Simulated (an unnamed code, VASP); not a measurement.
**One calculation of K2S, two programs**

```
K S
1.0
     0.00000    3.70272    3.70272
     3.70272    0.00000    3.70272
     3.70272    3.70272    0.00000
K S
2 1
Direct
  0.25000 0.25000 0.25000
  0.75000 0.75000 0.75000
  0.00000 0.00000 0.00000
```

Alike in both runs: task single point; functional PBE-based global hybrid with a share of 0.05 of exact exchange; k mesh 4 × 4 × 4; no spin polarisation.

|  | VASP | unnamed code |
| --- | --- | --- |
| version | VASP 6.6.1 | unnamed code |
| potentials or method | VASP PAW PBE potentials, release 64 (K_sv, S) | plane waves |
| plane-wave cutoff (eV) | 400 | 420 |
| occupations | gaussian, width 0.01 eV | fixed |
| valence electrons in the cell | 24 | 24 |

```csv
,VASP,unnamed code,unnamed code less VASP
gap on the k mesh at the Fermi level (eV),2.70,2.70,-0.001
pressure (GPa),0.4,0.4,-0.05
```

VASP's potentials were made for PBE, not for PBE-based global hybrid. The unnamed code's warnings: stress exchange threshold loose, stress scf threshold loose.

Time and hardware:

|  | VASP | unnamed code |
| --- | --- | --- |
| wall time | not given | 9.8 s |
| run on | 1 core | 4 threads |
| processor | AMD EPYC 7R13 (Zen 3) | not recorded |
| launch command | `mpirun -np 1 vasp_std > vasp.out` | `dft run input.yaml --threads 4 --pin off --max-ram 3686MiB --backend cpu --events-out ev --progress --plain --runs-dir out` |

Each time is that of a single run on a shared host, so it is rough. A time includes anything else that the run computed. The unnamed code was a development build. These times show the scale of the cost.
